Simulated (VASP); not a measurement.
Here is a VASP 6.6.1 calculation.

The input INCAR:

```
SYSTEM = InSb
PREC = Accurate ; ENCUT = 520
EDIFF = 1E-6 ; ISMEAR = -1
SIGMA = 0.02 ; LREAL = .FALSE.
LASPH = .TRUE. ; NELM = 100
ALGO = Normal ; ISIF = 2
LWAVE = .FALSE. ; LCHARG = .FALSE.
GGA = PE ; NBANDS = 16
```

Contents of KPOINTS:

```
Automatic mesh
0
G
  6 6 6
  0 0 0
```

Contents of POSCAR:

```
InSb
1.0
    0.0000000000      3.3187602246      3.3187602246
    3.3187602246      0.0000000000      3.3187602246
    3.3187602246      3.3187602246      0.0000000000
In Sb
1 1
Direct
    0.0000000000      0.0000000000      0.0000000000
    0.2500000000      0.2500000000      0.2500000000
```

Potentials or basis: VASP PAW PBE potentials, release 64 (In_d, Sb).

The run is started by

```bash
$ cat potpaw_PBE.64/In_d/POTCAR potpaw_PBE.64/Sb/POTCAR > POTCAR
$ mpirun -np 1 vasp_std > vasp.out
```

What does it give for the band gap on the k mesh?

Zero (filled and empty bands touch).

Estimate the pressure.

0.0 GPa.

Caveat: semilocal functionals underestimate gaps, and a narrow one can read as zero; spin-orbit coupling is left out, which moves the levels of the heavy elements.

The PBE single point behind this (2 atoms in its input) needed 9.9 s (wall time) on one MPI rank of Intel Xeon 6975P-C (Granite Rapids). The host was shared with other jobs.
